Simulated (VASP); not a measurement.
A run of VASP 6.6.1 is set up as follows.

File INCAR:

```
PREC = Accurate
ENCUT = 500
EDIFF = 1E-6
ISMEAR = 0
SIGMA = 0.2
LREAL = F
LASPH = T
NELM = 120
ALGO = Normal
ISIF = 2
LWAVE = F
LCHARG = F
GGA = PE
NBANDS = 28
GGA_COMPAT = F
```

Contents of KPOINTS:

```
regular mesh
0
Gamma
  4 4 2
```

The input POSCAR:

```
InSb2As3
1.0
    5.1595057240     -0.0000000030      0.0000000000
   -2.5797528594      4.4682630294      0.0000000000
    0.0000000000      0.0000000000      6.4631924450
In Sb As
1 2 3
Direct
    0.0000000000      0.0000000000      0.0000000000
    0.3333333333      0.6666666667      0.2867986750
    0.6666666667      0.3333333333      0.7132013250
    0.0000000000      0.0000000000      0.5000000000
    0.6666666667      0.3333333333      0.2919120752
    0.3333333333      0.6666666667      0.7080879248
```

Potentials or basis: VASP PAW PBE potentials, release 64 (In_d, Sb, As).

Command:

```bash
$ cat potpaw_PBE.64/In_d/POTCAR potpaw_PBE.64/Sb/POTCAR potpaw_PBE.64/As/POTCAR > POTCAR
$ mpirun -np 1 vasp_std > vasp.out
```

(1) Predict the pressure.

(2) Predict the largest force.

(3) Predict the band gap on the k mesh.

## Answers

(1) 0.0 GPa.

(2) 0.079 eV/Å.

(3) zero (bands 19 and 20 overlap by 1.25 eV).

Caveat: the k points lie up to 0.49 Å⁻¹ apart, too coarse for converged energies and pressures of a metal; spin-orbit coupling is left out, which moves the levels of the heavy elements.

Timing: the PBE single point behind this (6 atoms in its input) took 24 s on one MPI rank of Intel Xeon 8481C. The host was shared with other jobs.
